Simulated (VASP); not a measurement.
Here is a VASP 6.6.1 calculation.

The input INCAR:

```
  PREC = Accurate
  ENCUT = 520
  EDIFF = 1E-7
  ISMEAR = -1
  SIGMA = 0.05
  LREAL = Auto
  LASPH = True
  NELM = 100
  ALGO = Normal
  ISIF = 2
  LWAVE = False
  LCHARG = False
  GGA = PE
  NBANDS = 46
```

Contents of KPOINTS:

```
regular mesh
0
Gamma
  2 2 2
```

POSCAR

```
MgO
1.0
    0.0000000000      4.4041000000      4.4041000000
    4.4041000000      0.0000000000      4.4041000000
    4.4041000000      4.4041000000      0.0000000000
Mg O
8 8
Direct
    0.0017143117     -0.0348879453      0.0928339502
   -0.0619422811      0.0383733339      0.5823210191
   -0.0440952749      0.4763515815      0.0769964351
   -0.0658023206      0.5290297677      0.5889966168
    0.4720147136     -0.0007265957      0.0885765537
    0.4475942871      0.0133625485      0.6145523489
    0.4482414114      0.5026225563      0.0994300765
    0.4468676915      0.5154174519      0.5841261552
    0.1891532890      0.2344974001      0.4326990759
    0.1820008628      0.2365409505      0.9184282827
    0.2186144729      0.7886287777      0.3217002339
    0.1784473559      0.7461910492      0.8384005813
    0.6687859040      0.3021956813      0.3341431848
    0.6813537386      0.2805454009      0.8145023955
    0.7145387253      0.7553416135      0.3191117368
    0.6769828115      0.8101768806      0.8194409755
```

Potentials or basis: VASP PAW PBE potentials, release 64 (Mg, O).

Launch:

```sh
$ cat potpaw_PBE.64/Mg/POTCAR potpaw_PBE.64/O/POTCAR > POTCAR
$ mpirun -np 1 vasp_std > vasp.out
```

Q: Predict the largest force.

A: 4.064 eV/Å.

Q: Predict the pressure.

A: -5.6 GPa.

Forces in eV/Å, atoms in the order of the input:
```
Mg   0.353 -1.499 -0.769
Mg   0.072  0.740 -0.185
Mg   3.943 -0.459  0.871
Mg  -0.369 -0.374 -0.656
Mg   0.386  0.357  0.377
Mg  -0.469 -1.207  0.087
Mg  -0.403 -0.157 -0.314
Mg   0.631 -0.013  0.569
O   -0.610 -1.587  1.381
O   -3.180 -1.050  0.650
O   -0.179  0.394 -1.925
O    0.443  1.225  0.398
O   -0.754  0.864 -0.351
O    1.134  0.843 -0.019
O    0.635  0.666  0.485
O   -1.631  1.258 -0.598
```

Caveat: the k points lie up to 0.62 Å⁻¹ apart; the atoms stand as in a frame of molecular dynamics; forces of over 1 eV/Å act on the atoms, so gaps and moduli don't describe the material at rest.

Run time: the PBE single point behind this (16 atoms in its input) took 79 s of wall time on one MPI rank of AMD EPYC 9R45 (Zen 5). The host was shared with other jobs, which can slow a run.
